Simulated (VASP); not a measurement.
Wanted: the native input for a VASP 6.6.1 run.

```
Task                   : single point
Functional             : PBE
Dispersion             : D3(BJ)
Potentials or basis    : VASP PAW PBE potentials, release 64 (Pb_d, S)
Cutoff                 : 520 eV
k mesh                 : 2 × 2 × 1
Occupations            : gaussian, width 0.05 eV
Spin                   : no spin polarisation
Dipole correction      : yes
Further INCAR settings : LREAL = Auto; ALGO = Normal; EDIFF = 1e-06; NBANDS = 138
```

The structure of PbS lies in POSCAR:

```
PbS
1.0
    8.3923151141      0.0000000000      0.0000000000
    0.0000000000      8.3923151141      0.0000000000
    0.0000000000      0.0000000000     24.5404629270
Pb S
12 12
Direct
    0.2500000000      0.2500000000      0.3259922205
    0.2500000000      0.7500000000      0.3259922205
    0.7500000000      0.2500000000      0.3259922205
    0.7500000000      0.7500000000      0.3259922205
    0.5004697318      0.4971021722      0.4420517323
    0.5004967790     -0.0001733604      0.4422159012
    0.0004503740      0.4998775608      0.4422697540
    0.0004132640     -0.0029284666      0.4419852514
    0.7476490435      0.7379930021      0.5592863614
    0.7567801950      0.2437533592      0.5607649587
    0.2571071583      0.7432785964      0.5607181597
    0.2477180518      0.2382513676      0.5592380440
    0.5000000000      0.5000000000      0.3259922205
    0.5000000000      0.0000000000      0.3259922205
    0.0000000000      0.5000000000      0.3259922205
    0.0000000000      0.0000000000      0.3259922205
    0.7489475924      0.7502176094      0.4420740536
    0.7507282286      0.2500673327      0.4395500731
    0.2507792404      0.7500515831      0.4395372805
    0.2490075541      0.2502338495      0.4420626716
    0.0054831783      0.0098662164      0.5632609962
   -0.0055391855      0.5144758560      0.5631987615
    0.4942879275      0.0142401238      0.5630061869
    0.5056695115      0.5094914784      0.5633857311
```

The input as run:

INCAR

```
SYSTEM = PbS
PREC = Accurate ; ENCUT = 520
EDIFF = 1E-6 ; ISMEAR = 0
SIGMA = 0.05 ; LREAL = Auto
LASPH = .True. ; NELM = 80
ALGO = Normal ; ISIF = 2
LWAVE = .False. ; LCHARG = .True.
LDIPOL = .True. ; IDIPOL = 3
DIPOL = 0.5 0.5 0.443 ; GGA = PE
IVDW = 12 ; LELF = .True.
LVHAR = .True. ; LVACPOTAV = .True.
NBANDS = 138
```

KPOINTS

```
Automatic mesh
0
Gamma
  2 2 1
  0 0 0
```

Potentials or basis: VASP PAW PBE potentials, release 64 (Pb_d, S).

Command:

```bash
$ cat potpaw_PBE.64/Pb_d/POTCAR potpaw_PBE.64/S/POTCAR > POTCAR
$ mpirun -np 4 vasp_std > vasp.out
```

It gave:

```yaml
Largest_force: 0.268 eV/Å
Band_gap_on_the_k_mesh: 0.85 eV
Dispersion_energy_per_atom: -0.264 eV
```

Caveat: spin-orbit coupling is left out, which moves the levels of the heavy elements.

It took 9 min on 4 MPI ranks on Intel(R) Xeon(R) 6975P-C (Granite Rapids) (shared host), peak memory 0.62 GiB a rank.
